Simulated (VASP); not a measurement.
Input of a VASP 6.6.1 run:

File INCAR:

```
SYSTEM = NaI
  PREC = Accurate
  ENCUT = 600
  EDIFF = 1E-8
  ISMEAR = 0
  SIGMA = 0.01
  LREAL = .FALSE.
  LASPH = .TRUE.
  NELM = 80
  ALGO = Normal
  ISIF = 3
  LWAVE = .FALSE.
  LCHARG = .FALSE.
  GGA = PS
  IVDW = 12
  NBANDS = 14
  IBRION = 6
  NFREE = 2
  POTIM = 0.015
  NSW = 1
```

File KPOINTS:

```
Automatic mesh
0
G
  6 6 6
  0 0 0
```

File POSCAR:

```
NaI
1.0
    4.5769610000      0.0000000000      0.0000000000
    2.2884805000      3.9637644981      0.0000000000
    2.2884805000      1.3212548327      3.7370730075
Na I
1 1
Direct
    0.0000000000      0.0000000000      0.0000000000
    0.5000000000      0.5000000000      0.5000000000
```

Potentials or basis: VASP PAW PBE potentials, release 64 (Na_pv, I).

The run is started by

```console
$ cat potpaw_PBE.64/Na_pv/POTCAR potpaw_PBE.64/I/POTCAR > POTCAR
$ mpirun -np 1 vasp_std > vasp.out
```

**Question.** Predict the Voigt bulk modulus.

**Answer.** 12 GPa.

**Question.** Predict the highest phonon frequency at Γ, LO-TO splitting left out.

**Answer.** 108 cm⁻¹.

**Question.** What does it give for the dispersion energy per atom?

**Answer.** -0.245 eV.

Clamped-ion elastic tensor (GPa):
```
23  6  8 -2  0  0
 6 23  8  2  0  0
 8  8 21  0  0  0
-2  2  0 10  0  0
 0  0  0  0 10 -2
 0  0  0  0 -2  8
```

Note on the elastic constants: the cell is under a tension of 1.6 GPa (a pressure of −1.6 GPa), the mean of the first three numbers on the first "in kB" line of OUTCAR. VASP's IBRION = 6 tables leave the pressure out of the nine constants of the upper-left block (C11, C12, …, C33). This is a convention, and it matters only for a stressed cell: the moduli and the test of stability need the slopes of stress against strain, which include it. So 1.6 GPa was taken from those nine, and the others, such as C44, are unchanged. That makes C11 23 GPa in place of 25, and the Voigt bulk modulus 12 GPa in place of 14.

Caveat: the cell is under stress, which shifts elastic constants; the PAW data sets were made with another functional, which shifts forces and pressure a little.

Timing: the PBEsol+D3(BJ) elastic-constant run behind this (2 atoms in its input) took 16 min of wall time on one MPI rank of AMD EPYC 7R13 (Zen 3). The host was shared with other jobs, which can slow a run.
